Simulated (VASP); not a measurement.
# InSe (R3m) in VASP: single point with PBEsol

Aim: the single point of InSe with PBEsol.

All numbers are computed with VASP 6.6.1; they aren't measurements. Logs are shortened: lines on timing, memory, paths and dates and some standing lists are left out, and cuts for length are marked.

## (1) The cell of the first run

The structure is trigonal, space group R3m (No. 160). Conventional cell: a = 4.047 Å, b = 4.047 Å, c = 25.826 Å, α = 90.00°, β = 90.00°, γ = 120.00°. In (site symmetry 3m) has 3 Se at 2.65 Å and 1 In at 2.80 Å within 3.5 Å. In (site symmetry 3m) has 3 Se at 2.65 Å and 1 In at 2.80 Å within 3.5 Å. Se (site symmetry 3m) has 3 In at 2.65 Å within 3.5 Å. Within 3.5 Å of Se (site symmetry 3m) lie 3 In at 2.65 Å.

## (2) Single point, PBEsol

File INCAR:

```
PREC = Accurate
ENCUT = 500
EDIFF = 1E-6
ISMEAR = 0
SIGMA = 0.1
LREAL = False
LASPH = True
NELM = 120
ALGO = Normal
ISIF = 2
LWAVE = False
LCHARG = False
GGA = PS
NBANDS = 27
GGA_COMPAT = False
```

File KPOINTS:

```
Automatic mesh
0
Gamma
  6 6 6
```

File POSCAR:

```
InSe
1.0
    2.0233426200      1.1681774100      8.6085246200
   -2.0233426200      1.1681774100      8.6085246200
    0.0000000000     -2.3363548200      8.6085246200
In Se
2 2
Direct
    0.1103465100      0.1103465100      0.1103465100
    0.0018301300      0.0018301300      0.0018301300
    0.6197098100      0.6197098100      0.6197098100
    0.8258115400      0.8258115400      0.8258115400
```

Potentials or basis: VASP PAW PBE potentials, release 64 (In_d, Se).

Started as:

```
> cat potpaw_PBE.64/In_d/POTCAR potpaw_PBE.64/Se/POTCAR > POTCAR
> mpirun -np 1 vasp_std > vasp.out
```

OUTCAR:

```text
PREC = Accurate
   ENCUT = 500
   EDIFF = 1E-6
   ISMEAR = 0
   LREAL = False
   LASPH = True
   NELM = 120
   ISIF = 2
   GGA = PS

 ion  position               nearest neighbor table
   1  0.110  0.110  0.110-   4 2.65   4 2.65   4 2.65   2 2.80
   2  0.002  0.002  0.002-   3 2.65   3 2.65   3 2.65   1 2.80
   3  0.620  0.620  0.620-   2 2.65   2 2.65   2 2.65
   4  0.826  0.826  0.826-   1 2.65   1 2.65   1 2.65

  LATTYP: Found a trigonal (rhomboedric) cell.
 ALAT       =     8.9199355352
 COS(alpha) =     0.8970928796

  Lattice vectors:

 A1 = (   2.0233426200,   1.1681774100,   8.6085246200)
 A2 = (  -2.0233426200,   1.1681774100,   8.6085246200)
 A3 = (   0.0000000000,  -2.3363548200,   8.6085246200)

Analysis of symmetry for initial positions (statically):
=====================================================================
 Subroutine PRICEL returns:
 Original cell was already a primitive cell.

 Routine SETGRP: Setting up the symmetry group for a
 trigonal (rhombohedral) supercell.

 Subroutine GETGRP returns: Found  6 space group operations
 (whereof  6 operations were pure point group operations)
 out of a pool of 12 trial point group operations.

The static configuration has the point symmetry C_3v.

Analysis of symmetry for dynamics (positions and initial velocities):
=====================================================================
 Subroutine PRICEL returns:
 Original cell was already a primitive cell.

 Routine SETGRP: Setting up the symmetry group for a
 trigonal (rhombohedral) supercell.

 Subroutine GETGRP returns: Found  6 space group operations
 (whereof  6 operations were pure point group operations)
 out of a pool of 12 trial point group operations.

The dynamic configuration has the point symmetry C_3v.

 Subroutine INISYM returns: Found  6 space group operations
 (whereof  6 operations are pure point group operations),
 and found     1 'primitive' translations

----------------------------------------------------------------------------------------

                                     Primitive cell

  volume of cell :     122.0838

  direct lattice vectors                    reciprocal lattice vectors
     2.023342620  1.168177410  8.608524620     0.247115834  0.142672393  0.038721308
    -2.023342620  1.168177410  8.608524620    -0.247115834  0.142672393  0.038721308
     0.000000000 -2.336354820  8.608524620     0.000000000 -0.285344786  0.038721308

  length of vectors
     8.919935535  8.919935535  8.919935537     0.287960044  0.287960044  0.287960044

  position of ions in fractional coordinates (direct lattice)
     0.110346510  0.110346510  0.110346510
     0.001830130  0.001830130  0.001830130
     0.619709810  0.619709810  0.619709810
     0.825811540  0.825811540  0.825811540

  ion indices of the primitive-cell ions
   primitive index   ion index
                 1           1
                 2           2
                 3           3
                 4           4

----------------------------------------------------------------------------------------

 KPOINTS: Automatic mesh

Automatic generation of k-mesh.
 Grid dimensions read from file:
 generate k-points for:    6    6    6

 Generating k-lattice:

  Cartesian coordinates                     Fractional coordinates (reciprocal lattice)
     0.041185972  0.023778732  0.006453551     0.166666667  0.000000000  0.000000000
    -0.041185972  0.023778732  0.006453551     0.000000000  0.166666667  0.000000000
     0.000000000 -0.047557464  0.006453551     0.000000000  0.000000000  0.166666667

  Length of vectors
     0.047993341  0.047993341  0.047993341

  Shift w.r.t. Gamma in fractional coordinates (k-lattice)
     0.000000000  0.000000000  0.000000000

 Subroutine IBZKPT returns following result:
 ===========================================

 Found     32 irreducible k-points:

 Following reciprocal coordinates:
            Coordinates               Weight
  0.000000  0.000000  0.000000      1.000000
  0.166667  0.000000  0.000000      6.000000
  0.333333  0.000000  0.000000      6.000000
  0.500000 -0.000000  0.000000      3.000000
  0.166667  0.166667  0.000000      6.000000
  0.333333  0.166667  0.000000     12.000000
[... 16 lines left out ...]
  0.500000  0.500000  0.166667      6.000000
 -0.333333  0.500000  0.166667     12.000000
 [... further k-points ...]
   k-points           NKPTS =     32   k-points in BZ     NKDIM =     32   number of bands    NBANDS=     27
   number of dos      NEDOS =    301   number of ions     NIONS =      4
   total plane-waves  NPLWV = 343000
   dimension x,y,z NGX =    70 NGY =   70 NGZ =   70
   dimension x,y,z NGXF=   140 NGYF=  140 NGZF=  140
   ions per type =               2   2
   NGX,Y,Z   is equivalent  to a cutoff of  13.05, 13.05, 13.05 a.u.
   NGXF,Y,Z  is equivalent  to a cutoff of  26.09, 26.09, 26.09 a.u.
 SYSTEM =  unknown system
   PREC   = accura    normal or accurate (medium, high low for compatibility)
   ISTART =      0    job   : 0-new  1-cont  2-samecut
   ICHARG =      2    charge: 1-file 2-atom 10-const
   ISPIN  =      1    spin polarized calculation?
   LNONCOLLINEAR =      F non collinear calculations
   LSORBIT =      F    spin-orbit coupling
   LASPH  =      T    aspherical Exc in radial PAW
   ENCUT  =  500.0 eV  36.75 Ry    6.06 a.u.  16.26 16.26 16.26*2*pi/ulx,y,z
   NELM   =    120;   NELMIN=  2; NELMDL= -5     # of ELM steps
   EDIFF  = 0.1E-05   stopping-criterion for ELM
   LREAL  =      F    real-space projection
   EDIFFG = 0.1E-04   stopping-criterion for IOM
   NSW    =      0    number of steps for IOM
   IBRION =     -1    ionic relax: 0-MD 1-quasi-New 2-CG
   NFREE  =      0    steps in history (QN), initial steepest desc. (CG)
   ISIF   =      2    stress and relaxation
   ISYM   =      2    0-nonsym 1-usesym 2-fastsym
   POTIM  = 0.5000    time-step for ionic-motion
   TEBEG  =    0.0;   TEEND  =   0.0 temperature during run
   PSTRESS=    0.0 pullay stress
   NELECT =      38.0000    total number of electrons
   NUPDOWN=      -1.0000    fix difference up-down
   EMIN   =  10.00;   EMAX   =-10.00  energy-range for DOS
   EFERMI =   0.00;   METHOD = LEGACY
   ISMEAR =     0;   SIGMA  =   0.10  broadening in eV -4-tet -1-fermi 0-gaus
   EFERMI_NEDOS =   21; number of points for ismear=-14 and -15
   IALGO  =     38    algorithm
   IMIX   =      4    mixing-type and parameters
     AMIX     =   0.40;   BMIX     =  1.00
     AMIX_MAG =   1.60;   BMIX_MAG =  1.00
  volume/ion in A,a.u.               =      30.52       205.97
  Fermi-wavevector in a.u.,A,eV,Ry     =   1.109473  2.096599 16.747815  1.230930
  Thomas-Fermi vector in A             =   2.246013
   LORBIT       =      0    0 simple, 1 ext, 2 COOP (PROOUT), +10 PAW based schemes
   GGA     = PS    functional components
   LHFCALC =     F    Hartree Fock is set to
   AEXX    =    0.0000 exact exchange contribution
   IVDW    =     0    specifies the selected vdW correction
   LEPSILON=     F    determine dielectric tensor
   LRPA    =     F    only Hartree local field effects (RPA)
 non-spin polarized calculation
 Gauss-broadening in eV      SIGMA  =   0.10
  energy-cutoff  :      500.00
  volume of cell :      122.08
 maximum number of plane-waves:      3139
 NGX is ok and might be reduce to    70

 number of electron      38.0000000 magnetization

 Free energy of the ion-electron system (eV)
  ---------------------------------------------------
  ext. energy  EPLUGINS =         0.00000000
  ---------------------------------------------------
  free energy    TOTEN  =       -15.58316562 eV

  energy without entropy =      -15.58313076  energy(sigma->0) =      -15.58314819

 E-fermi :   3.6892     XC(G=0):  -8.8740

 val. band max:        3.5246770493   @ k =   0.5000   0.5000   0.5000
 cond. band min:       3.8537511919   @ k =   0.5000   0.5000   0.5000
 fundamental gap:      0.3290741426
 Fermi energy:         3.6892143445

 k-point     1 :       0.0000    0.0000    0.0000
  band No.  band energies     occupation
      1     -11.1358      2.00000
      2     -10.9496      2.00000
      3     -10.9496      2.00000
      4     -10.8683      2.00000
      5     -10.8683      2.00000
      6     -10.8561      2.00000
[... 19 lines left out ...]
     26       8.9454      0.00000
     27      10.6315      0.00000

 k-point     2 :       0.1667    0.0000    0.0000
  band No.  band energies     occupation
      1     -11.1430      2.00000
      2     -11.0304      2.00000
      3     -10.9696      2.00000
      4     -10.9460      2.00000
      5     -10.8629      2.00000
      6     -10.8504      2.00000
[... 19 lines left out ...]
     26       9.5007      0.00000
     27      10.1198      0.00000

 k-point     3 :       0.3333    0.0000    0.0000
  band No.  band energies     occupation
      1     -11.2198      2.00000
      2     -11.1091      2.00000
      3     -11.0731      2.00000
      4     -10.9448      2.00000
      5     -10.8764      2.00000
      6     -10.8149      2.00000
[... 19 lines left out ...]
     26      10.0305      0.00000
     27      10.7521      0.00000

 k-point     4 :       0.5000   -0.0000    0.0000
  band No.  band energies     occupation
      1     -11.2673      2.00000
      2     -11.1638      2.00000
      3     -11.0713      2.00000
      4     -10.9459      2.00000
      5     -10.8830      2.00000
      6     -10.7975      2.00000
[... 19 lines left out ...]
     26       9.9850      0.00000
     27      10.5877      0.00000
[... 516 lines left out ...]
      4     -10.9563      2.00000
      5     -10.8704      2.00000
      6     -10.8086      2.00000
[... 19 lines left out ...]
     26      10.5165      0.00000
     27      11.0393      0.00000

 k-point    23 :       0.5000    0.5000    0.1667
  band No.  band energies     occupation
      1     -11.2140      2.00000
      2     -11.1166      2.00000
      3     -11.0716      2.00000
      4     -10.9450      2.00000
      5     -10.8764      2.00000
      6     -10.8148      2.00000
[... 19 lines left out ...]
     26      10.4082      0.00000
     27      10.7230      0.00000

 k-point    24 :      -0.3333    0.5000    0.1667
  band No.  band energies     occupation
      1     -11.2514      2.00000
      2     -11.1619      2.00000
      3     -11.0713      2.00000
      4     -10.9564      2.00000
      5     -10.8704      2.00000
      6     -10.8085      2.00000
[... 19 lines left out ...]
     26      10.5823      0.00000
     27      10.9321      0.00000

 [... further k-points ...]

------------------------ aborting loop because EDIFF is reached ----------------------------------------

  FORCE on cell =-STRESS in cart. coord.  units (eV):
  Direction    XX          YY          ZZ          XY          YZ          ZX
  --------------------------------------------------------------------------------------
  -------------------------------------------------------------------------------------
  Total       -0.6007778     -0.6007778     -0.5247809      0.0000000      0.0000000      0.0000000
  in kB       -7.8843564     -7.8843565     -6.8870053      0.0000000      0.0000000      0.0000000
  external PRESSURE =      -7.5519060 kB  Pullay stress =       0.0000000 kB

 VOLUME and BASIS-vectors are now :
 -----------------------------------------------------------------------------
  energy-cutoff  :      500.00
  volume of cell :      122.08
      direct lattice vectors                 reciprocal lattice vectors
     2.023342620  1.168177410  8.608524620     0.247115834  0.142672393  0.038721308
    -2.023342620  1.168177410  8.608524620    -0.247115834  0.142672393  0.038721308
     0.000000000 -2.336354820  8.608524620     0.000000000 -0.285344786  0.038721308

 POSITION                                       TOTAL-FORCE (eV/Angst)
 -----------------------------------------------------------------------------------
      0.00000      0.00000      2.84976         0.000000      0.000000     -0.094940
      0.00000      0.00000      0.04726         0.000000     -0.000000      0.095367
      0.00000      0.00000     16.00436         0.000000     -0.000000     -0.007841
      0.00000      0.00000     21.32706         0.000000     -0.000000      0.007413
 -----------------------------------------------------------------------------------
    total drift:                                0.000000     -0.000000      0.000245

  FREE ENERGIE OF THE ION-ELECTRON SYSTEM (eV)
  ---------------------------------------------------
  free  energy   TOTEN  =       -15.5831656182 eV

  energy  without entropy=      -15.5831307630  energy(sigma->0) =      -15.58314819
```

It took 9.3 min on 1 thread of Intel Xeon 8481C, shared host; peak memory 0.68 GiB.

What came out:

* Free energy: -15.5832 eV
* Pressure: -0.8 GPa
* Largest force: 0.095 eV/Å
* Band gap on the k mesh: 0.33 eV

Forces on the atoms (eV/Å):
```
In   0.000  0.000 -0.095
In   0.000  0.000  0.095
Se   0.000  0.000 -0.008
Se   0.000  0.000  0.007
```

Caveat: the PAW data sets were made with another functional, which shifts forces and pressure a little; spin-orbit coupling is left out, which moves the levels of the heavy elements. A k mesh can miss the band edges.
